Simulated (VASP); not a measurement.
Set up this calculation in VASP 6.6.1, as the native input.

| Quantity | Value |
| --- | --- |
| Task | relaxation of cell and atoms |
| Functional | PBE |
| Potentials or basis | VASP PAW PBE potentials, release 64 (Zr_sv, Cl) |
| Cutoff | 500 eV |
| k mesh | 6 × 6 × 6 |
| Occupations | gaussian, width 0.2 eV |
| Spin | no spin polarisation |
| Dipole correction | no |
| Further INCAR settings | ALGO = Normal; EDIFF = 1e-07; IBRION = 2; EDIFFG = -0.08; NSW = 36; ISIF = 3 |

The structure of Zr2Cl lies in POSCAR:

```
Zr2Cl
1.0
    0.0000000000      3.0703798700      3.0703798700
    3.0703798700      0.0000000000      3.0703798700
    3.0703798700      3.0703798700      0.0000000000
Zr Cl
2 1
Direct
    0.7500000000      0.7500000000      0.7500000000
    0.5000000000      0.5000000000      0.5000000000
    0.0000000000      0.0000000000      0.0000000000
```

The cell was generated, and may not be a known phase.

One way to write it, as run:

INCAR

```
SYSTEM = Zr2Cl
PREC     = Accurate       ! precision mode
ENCUT    = 500            ! plane-wave cutoff, eV
EDIFF    = 1E-7           ! SCF threshold, eV
ISMEAR   = 0              ! smearing method
SIGMA    = 0.2            ! smearing width, eV
LREAL    = .False.        ! projectors in reciprocal space
LASPH    = .True.         ! aspherical terms in the spheres
NELM     = 120            ! most SCF steps
ALGO     = Normal         ! electronic algorithm
ISIF     = 3              ! what is computed and relaxed
LWAVE    = .False.        ! write WAVECAR
LCHARG   = .False.        ! write CHGCAR
GGA      = PE             ! functional
IBRION   = 2              ! ionic algorithm
NSW      = 36             ! ionic steps
EDIFFG   = -0.08          ! ionic threshold
GGA_COMPAT= .False.      
NELMIN   = 4
```

KPOINTS

```
Automatic mesh
0
Gamma
  6 6 6
  0 0 0
```

Potentials or basis: VASP PAW PBE potentials, release 64 (Zr_sv, Cl).

Command:

```console
$ cat potpaw_PBE.64/Zr_sv/POTCAR potpaw_PBE.64/Cl/POTCAR > POTCAR
$ mpirun -np 1 vasp_std > vasp.out
```

Results of the run:

```json
{"Relaxed volume": "25.23 Å³/atom", "Relaxed cell": "a = 4.748 Å, b = 4.748 Å, c = 4.748 Å, α = 60.00°, β = 60.00°, γ = 60.00°", "Space group after relaxing (to 0.1 Å)": "F-43m (No. 216)", "Energy gained by relaxing": "227.9 meV/atom", "Ionic steps": "2", "Pressure after relaxing": "-0.1 GPa", "Band gap on the k mesh": "zero (an odd number of electrons rules out a gap without spin polarisation)"}
```

Caveat: the volume moved by over 15 % at a fixed basis, so the end points are rough.

It took 31 s on 1 thread of Intel(R) Xeon(R) Processor (Emerald Rapids), with other jobs on the host, peak memory 0.18 GiB.
